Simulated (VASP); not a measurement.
# Si2Ni (Fm-3m) in VASP: notebook

Runs on Si2Ni. Level: PBE. Tasks: single point.

Everything below comes from runs of VASP 6.6.1. Logs are shortened: lines on timing, memory, paths and dates and some standing lists are left out, and cuts for length are marked.

## (1) The cell of the first run

The structure is cubic, space group Fm-3m (No. 225). Conventional cell: a = 5.406 Å, b = 5.406 Å, c = 5.406 Å, α = 90.00°, β = 90.00°, γ = 90.00°. Within 3.1 Å of Si (site symmetry -43m) lie 4 Ni at 2.34 Å and 6 Si at 2.70 Å. Ni (site symmetry m-3m) has 8 Si at 2.34 Å within 3.1 Å.

## (2) Single point, PBE

File INCAR:

```
SYSTEM = Si2Ni
  PREC = Accurate
  ENCUT = 600
  EDIFF = 1E-6
  ISMEAR = 0
  SIGMA = 0.1
  LREAL = .False.
  LASPH = .True.
  NELM = 120
  ALGO = Normal
  ISIF = 2
  LWAVE = .False.
  LCHARG = .False.
  GGA = PE
  NBANDS = 16
  GGA_COMPAT = .False.
```

File KPOINTS:

```
Automatic mesh
0
Gamma
  10 10 10
  0 0 0
```

File POSCAR:

```
Si2Ni
1.0
    0.0000000000      2.7030000000      2.7030000000
    2.7030000000      0.0000000000      2.7030000000
    2.7030000000      2.7030000000      0.0000000000
Si Ni
2 1
Direct
    0.2500000000      0.2500000000      0.2500000000
    0.7500000000      0.7500000000      0.7500000000
    0.0000000000      0.0000000000      0.0000000000
```

Potentials or basis: VASP PAW PBE potentials, release 64 (Si, Ni).

Run with:

```console
$ cat potpaw_PBE.64/Si/POTCAR potpaw_PBE.64/Ni/POTCAR > POTCAR
$ mpirun -np 1 vasp_std > vasp.out
```

OUTCAR:

```text
SYSTEM = Si2Ni
   PREC = Accurate
   ENCUT = 600
   EDIFF = 1E-6
   ISMEAR = 0
   LREAL = .False.
   LASPH = .True.
   NELM = 120
   ISIF = 2
   GGA = PE

 ion  position               nearest neighbor table
   1  0.250  0.250  0.250-   3 2.34   3 2.34   3 2.34   3 2.34   2 2.70   2 2.70   2 2.70   2 2.70
                             2 2.70   2 2.70
   2  0.750  0.750  0.750-   3 2.34   3 2.34   3 2.34   3 2.34   1 2.70   1 2.70   1 2.70   1 2.70
                             1 2.70   1 2.70
   3  0.000  0.000  0.000-   2 2.34   1 2.34   2 2.34   1 2.34   2 2.34   2 2.34   1 2.34   1 2.34

  LATTYP: Found a face centered cubic cell.
 ALAT       =     5.4060000000

  Lattice vectors:

 A1 = (   0.0000000000,   2.7030000000,   2.7030000000)
 A2 = (   2.7030000000,   0.0000000000,   2.7030000000)
 A3 = (   2.7030000000,   2.7030000000,   0.0000000000)

Analysis of symmetry for initial positions (statically):
=====================================================================
 Subroutine PRICEL returns:
 Original cell was already a primitive cell.

 Routine SETGRP: Setting up the symmetry group for a
 face centered cubic supercell.

 Subroutine GETGRP returns: Found 48 space group operations
 (whereof 48 operations were pure point group operations)
 out of a pool of 48 trial point group operations.

The static configuration has the point symmetry O_h .

Analysis of symmetry for dynamics (positions and initial velocities):
=====================================================================
 Subroutine PRICEL returns:
 Original cell was already a primitive cell.

 Routine SETGRP: Setting up the symmetry group for a
 face centered cubic supercell.

 Subroutine GETGRP returns: Found 48 space group operations
 (whereof 48 operations were pure point group operations)
 out of a pool of 48 trial point group operations.

The dynamic configuration has the point symmetry O_h .

 Subroutine INISYM returns: Found 48 space group operations
 (whereof 48 operations are pure point group operations),
 and found     1 'primitive' translations

----------------------------------------------------------------------------------------

                                     Primitive cell

  volume of cell :      39.4974

  direct lattice vectors                    reciprocal lattice vectors
     0.000000000  2.703000000  2.703000000    -0.184979652  0.184979652  0.184979652
     2.703000000  0.000000000  2.703000000     0.184979652 -0.184979652  0.184979652
     2.703000000  2.703000000  0.000000000     0.184979652  0.184979652 -0.184979652

  length of vectors
     3.822619259  3.822619259  3.822619259     0.320394156  0.320394156  0.320394156

  position of ions in fractional coordinates (direct lattice)
     0.250000000  0.250000000  0.250000000
     0.750000000  0.750000000  0.750000000
     0.000000000  0.000000000  0.000000000

  ion indices of the primitive-cell ions
   primitive index   ion index
                 1           1
                 2           2
                 3           3

----------------------------------------------------------------------------------------

 KPOINTS: Automatic mesh

Automatic generation of k-mesh.
 Grid dimensions read from file:
 generate k-points for:   10   10   10

 Generating k-lattice:

  Cartesian coordinates                     Fractional coordinates (reciprocal lattice)
    -0.018497965  0.018497965  0.018497965     0.100000000  0.000000000  0.000000000
     0.018497965 -0.018497965  0.018497965     0.000000000  0.100000000  0.000000000
     0.018497965  0.018497965 -0.018497965     0.000000000  0.000000000  0.100000000

  Length of vectors
     0.032039416  0.032039416  0.032039416

  Shift w.r.t. Gamma in fractional coordinates (k-lattice)
     0.000000000  0.000000000  0.000000000

 Subroutine IBZKPT returns following result:
 ===========================================

 Found     47 irreducible k-points:

 Following reciprocal coordinates:
            Coordinates               Weight
  0.000000  0.000000  0.000000      1.000000
  0.100000  0.000000  0.000000      8.000000
  0.200000  0.000000  0.000000      8.000000
  0.300000  0.000000  0.000000      8.000000
  0.400000  0.000000  0.000000      8.000000
  0.500000  0.000000  0.000000      4.000000
[... 16 lines left out ...]
  0.300000  0.300000  0.000000      6.000000
  0.400000  0.300000  0.000000     24.000000
 [... further k-points ...]
   k-points           NKPTS =     47   k-points in BZ     NKDIM =     47   number of bands    NBANDS=     16
   number of dos      NEDOS =    301   number of ions     NIONS =      3
   total plane-waves  NPLWV =  32768
   dimension x,y,z NGX =    32 NGY =   32 NGZ =   32
   dimension x,y,z NGXF=    64 NGYF=   64 NGZF=   64
   ions per type =               2   1
   NGX,Y,Z   is equivalent  to a cutoff of  13.92, 13.92, 13.92 a.u.
   NGXF,Y,Z  is equivalent  to a cutoff of  27.83, 27.83, 27.83 a.u.
 SYSTEM =  Si2Ni
   PREC   = accura    normal or accurate (medium, high low for compatibility)
   ISTART =      0    job   : 0-new  1-cont  2-samecut
   ICHARG =      2    charge: 1-file 2-atom 10-const
   ISPIN  =      1    spin polarized calculation?
   LNONCOLLINEAR =      F non collinear calculations
   LSORBIT =      F    spin-orbit coupling
   LASPH  =      T    aspherical Exc in radial PAW
   ENCUT  =  600.0 eV  44.10 Ry    6.64 a.u.   7.63  7.63  7.63*2*pi/ulx,y,z
   NELM   =    120;   NELMIN=  2; NELMDL= -5     # of ELM steps
   EDIFF  = 0.1E-05   stopping-criterion for ELM
   LREAL  =      F    real-space projection
   EDIFFG = 0.1E-04   stopping-criterion for IOM
   NSW    =      0    number of steps for IOM
   IBRION =     -1    ionic relax: 0-MD 1-quasi-New 2-CG
   NFREE  =      0    steps in history (QN), initial steepest desc. (CG)
   ISIF   =      2    stress and relaxation
   ISYM   =      2    0-nonsym 1-usesym 2-fastsym
   POTIM  = 0.5000    time-step for ionic-motion
   TEBEG  =    0.0;   TEEND  =   0.0 temperature during run
   PSTRESS=    0.0 pullay stress
   NELECT =      18.0000    total number of electrons
   NUPDOWN=      -1.0000    fix difference up-down
   EMIN   =  10.00;   EMAX   =-10.00  energy-range for DOS
   EFERMI =   0.00;   METHOD = LEGACY
   ISMEAR =     0;   SIGMA  =   0.10  broadening in eV -4-tet -1-fermi 0-gaus
   EFERMI_NEDOS =   21; number of points for ismear=-14 and -15
   IALGO  =     38    algorithm
   IMIX   =      4    mixing-type and parameters
     AMIX     =   0.40;   BMIX     =  1.00
     AMIX_MAG =   1.60;   BMIX_MAG =  1.00
  volume/ion in A,a.u.               =      13.17        88.85
  Fermi-wavevector in a.u.,A,eV,Ry     =   1.259823  2.380721 21.594550  1.587155
  Thomas-Fermi vector in A             =   2.393364
   LORBIT       =      0    0 simple, 1 ext, 2 COOP (PROOUT), +10 PAW based schemes
   GGA     = PE    functional components
   LHFCALC =     F    Hartree Fock is set to
   AEXX    =    0.0000 exact exchange contribution
   IVDW    =     0    specifies the selected vdW correction
   LEPSILON=     F    determine dielectric tensor
   LRPA    =     F    only Hartree local field effects (RPA)
 non-spin polarized calculation
 Gauss-broadening in eV      SIGMA  =   0.10
  energy-cutoff  :      600.00
  volume of cell :       39.50
 maximum number of plane-waves:      1363
   NGX = 15   NGY = 15   NGZ = 15

 number of electron      18.0000004 magnetization

 Free energy of the ion-electron system (eV)
  ---------------------------------------------------
  ext. energy  EPLUGINS =         0.00000000
  ---------------------------------------------------
  free energy    TOTEN  =       -17.36315903 eV

  energy without entropy =      -17.35790585  energy(sigma->0) =      -17.36053244

 E-fermi :  10.4378     XC(G=0): -11.5866

 val. band max:       10.4132594501   @ k =   0.3000   0.2000   0.0000
 cond. band min:      10.4507432388   @ k =  -0.4000   0.5000   0.1000
 fundamental gap:      0.0374837887
 Fermi energy:        10.4378410393

 k-point     1 :       0.0000    0.0000    0.0000
  band No.  band energies     occupation
      1      -3.3988      2.00000
      2       5.2455      2.00000
      3       5.2455      2.00000
      4       5.2455      2.00000
      5       6.9345      2.00000
      6       6.9345      2.00000
[... 8 lines left out ...]
     15      15.1791      0.00000
     16      15.1791      0.00000

 k-point     2 :       0.1000    0.0000    0.0000
  band No.  band energies     occupation
      1      -3.2506      2.00000
      2       4.9453      2.00000
      3       5.2925      2.00000
      4       5.2925      2.00000
      5       6.9076      2.00000
      6       6.9076      2.00000
[... 8 lines left out ...]
     15      14.7156      0.00000
     16      14.9447      0.00000

 k-point     3 :       0.2000    0.0000    0.0000
  band No.  band energies     occupation
      1      -2.8095      2.00000
      2       4.1197      2.00000
      3       5.4151      2.00000
      4       5.4151      2.00000
      5       6.8607      2.00000
      6       6.8607      2.00000
[... 8 lines left out ...]
     15      15.2353      0.00000
     16      15.8933      0.00000

 k-point     4 :       0.3000    0.0000    0.0000
  band No.  band energies     occupation
      1      -2.0878      2.00000
      2       2.9136      2.00000
      3       5.5556      2.00000
      4       5.5556      2.00000
      5       6.8786      2.00000
      6       6.8786      2.00000
[... 8 lines left out ...]
     15      16.6714      0.00000
     16      17.3804      0.00000

 k-point     5 :       0.4000    0.0000    0.0000
  band No.  band energies     occupation
      1      -1.1143      2.00000
      2       1.5365      2.00000
      3       5.6435      2.00000
      4       5.6435      2.00000
      5       6.9211      2.00000
      6       7.0133      2.00000
[... 8 lines left out ...]
     15      18.3696      0.00000
     16      19.0277      0.00000

 k-point     6 :       0.5000    0.0000    0.0000
  band No.  band energies     occupation
      1      -0.1620      2.00000
      2       0.4293      2.00000
      3       5.6674      2.00000
      4       5.6674      2.00000
      5       6.7351      2.00000
      6       7.1194      2.00000
[... 8 lines left out ...]
     15      19.6595      0.00000
     16      20.4810      0.00000
[... 267 lines left out ...]
 k-point    21 :      -0.3000    0.2000    0.0000
  band No.  band energies     occupation
      1      -0.9668      2.00000
      2       2.2046      2.00000
      3       4.6429      2.00000
      4       6.0071      2.00000
      5       6.4706      2.00000
      6       6.5305      2.00000
[... 8 lines left out ...]
     15      16.9382      0.00000
     16      19.3659      0.00000

 k-point    22 :      -0.2000    0.2000    0.0000
  band No.  band energies     occupation
      1      -1.8483      2.00000
      2       3.1460      2.00000
      3       4.9032      2.00000
      4       5.8538      2.00000
      5       6.4889      2.00000
      6       7.0850      2.00000
[... 8 lines left out ...]
     15      16.6182      0.00000
     16      19.3788      0.00000

 k-point    23 :       0.3000    0.3000    0.0000
  band No.  band energies     occupation
      1      -1.6565      2.00000
      2       3.7112      2.00000
      3       5.3425      2.00000
      4       5.4850      2.00000
      5       5.4850      2.00000
      6       7.1947      2.00000
[... 8 lines left out ...]
     15      17.8400      0.00000
     16      19.6442      0.00000

 k-point    24 :       0.4000    0.3000    0.0000
  band No.  band energies     occupation
      1      -0.9649      2.00000
      2       3.2010      2.00000
      3       4.5842      2.00000
      4       5.5795      2.00000
      5       5.6178      2.00000
      6       7.1294      2.00000
[... 8 lines left out ...]
     15      19.3528      0.00000
     16      21.0967      0.00000

 [... further k-points ...]

------------------------ aborting loop because EDIFF is reached ----------------------------------------

  FORCE on cell =-STRESS in cart. coord.  units (eV):
  Direction    XX          YY          ZZ          XY          YZ          ZX
  --------------------------------------------------------------------------------------
  -------------------------------------------------------------------------------------
  Total        0.7679166      0.7679166      0.7679166     -0.0000000     -0.0000000     -0.0000000
  in kB       31.1498883     31.1498883     31.1498883     -0.0000000     -0.0000000     -0.0000000
  external PRESSURE =      31.1498883 kB  Pullay stress =       0.0000000 kB

 VOLUME and BASIS-vectors are now :
 -----------------------------------------------------------------------------
  energy-cutoff  :      600.00
  volume of cell :       39.50
      direct lattice vectors                 reciprocal lattice vectors
     0.000000000  2.703000000  2.703000000    -0.184979652  0.184979652  0.184979652
     2.703000000  0.000000000  2.703000000     0.184979652 -0.184979652  0.184979652
     2.703000000  2.703000000  0.000000000     0.184979652  0.184979652 -0.184979652

 POSITION                                       TOTAL-FORCE (eV/Angst)
 -----------------------------------------------------------------------------------
      1.35150      1.35150      1.35150         0.000000      0.000000      0.000000
      4.05450      4.05450      4.05450        -0.000000     -0.000000     -0.000000
      0.00000      0.00000      0.00000        -0.000000      0.000000     -0.000000
 -----------------------------------------------------------------------------------
    total drift:                                0.000000     -0.000000      0.000000

  FREE ENERGIE OF THE ION-ELECTRON SYSTEM (eV)
  ---------------------------------------------------
  free  energy   TOTEN  =       -17.3631590344 eV

  energy  without entropy=      -17.3579058502  energy(sigma->0) =      -17.36053244
```

Wall time 29 s (1 thread of Intel Xeon (Emerald Rapids), shared host); peak memory 0.19 GiB.

What came out:

```
Free energy            : -17.3632 eV
Pressure               : 3.1 GPa
Band gap on the k mesh : zero (bands 9 and 10 overlap by 2.13 eV)
```

Caveat: the cell stands under pressure. Spin polarisation is off, so any magnetic state and its effect on volume and gap are missing.

## (3) Single point, PBE

File INCAR:

```
SYSTEM = Si2Ni
PREC = Accurate
ENCUT = 600
EDIFF = 1E-6
ISMEAR = 0
SIGMA = 0.1
LREAL = .False.
LASPH = .True.
NELM = 120
ALGO = Normal
ISIF = 2
LWAVE = .False.
LCHARG = .True.
GGA = PE
LELF = .True.
LVHAR = .True.
NBANDS = 16
GGA_COMPAT = .False.
```

File KPOINTS:

```
regular mesh
0
Gamma
  18 18 18
  0 0 0
```

POSCAR is that of step 2.

Potentials or basis: VASP PAW PBE potentials, release 64 (Si, Ni).

Run with:

```console
$ cat potpaw_PBE.64/Si/POTCAR potpaw_PBE.64/Ni/POTCAR > POTCAR
$ mpirun -np 1 vasp_std > vasp.out
```

Wall time 1.7 min (1 thread of Intel Xeon 8481C, shared host); peak memory 0.29 GiB.

It converged, with:

```yaml
Free_energy: -17.3627 eV
Pressure: 3.2 GPa
Band_gap_on_the_k_mesh: zero (bands 9 and 10 overlap by 2.12 eV)
```

Levels at points of the mesh, in eV from the Fermi level:
| k point | band 6 | band 7 | band 8 | band 9 | band 10 | band 11 | band 12 | band 13 |
| --- | --- | --- | --- | --- | --- | --- | --- | --- |
| (0.00, 0.00, 0.00) | -3.50 | -0.29 | 1.71 | 1.71 | 1.71 | 2.29 | 2.29 | 2.29 |
| (0.50, 0.00, 0.00) | -3.32 | -3.32 | -1.43 | -1.43 | 1.80 | 1.81 | 1.81 | 2.62 |
| (0.50, 0.50, 0.00) | -3.59 | -3.59 | -3.42 | -3.10 | -0.41 | 1.42 | 7.74 | 8.32 |

Caveat: the cell stands under pressure. Spin polarisation is off, so any magnetic state and its effect on volume and gap are missing.

The gap in the log of VASP goes by the Fermi energy; the results here count the filled bands.